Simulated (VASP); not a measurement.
Input of a VASP 6.6.1 run:

File INCAR:

```
ALGO = Normal ; EDIFF = 1E-6
ENCUT = 1330 ; GGA_COMPAT = False
ISIF = 2 ; ISMEAR = -1
LASPH = True ; LCHARG = False
LREAL = False ; LWAVE = False
NBANDS = 26 ; NELM = 120
PREC = Accurate ; SIGMA = 0.1
```

Contents of KPOINTS:

```
k-points
0
Gamma
  16 16 8
```

POSCAR

```
GaN
1.0
    3.1518156805      0.0000000000      0.0000000000
   -1.5759078402      2.7295524473      0.0000000000
    0.0000000000      0.0000000000      5.1383988121
Ga N
2 2
Direct
    0.3333333333      0.6666666667     -0.0007048346
    0.6666666667      0.3333333333      0.4992951654
    0.3333333333      0.6666666667      0.3757048346
    0.6666666667      0.3333333333      0.8757048346
```

Potentials or basis: VASP PAW LDA potentials, release 64 (Ga_d, N_h).

Run with:

```sh
$ cat potpaw_LDA.64/Ga_d/POTCAR potpaw_LDA.64/N_h/POTCAR > POTCAR
$ mpirun -np 1 vasp_std > vasp.out
```

Problem. Estimate the band gap on the k mesh.

Solution. 2.15 eV.

Problem. Predict the pressure.

Solution. 1.2 GPa.

A k mesh can miss the band edges.

Timing: the LDA single point behind this (4 atoms in its input) took 11 min on one MPI rank of Intel Xeon Platinum 8488C (Sapphire Rapids). The host was shared, so the time is rough.
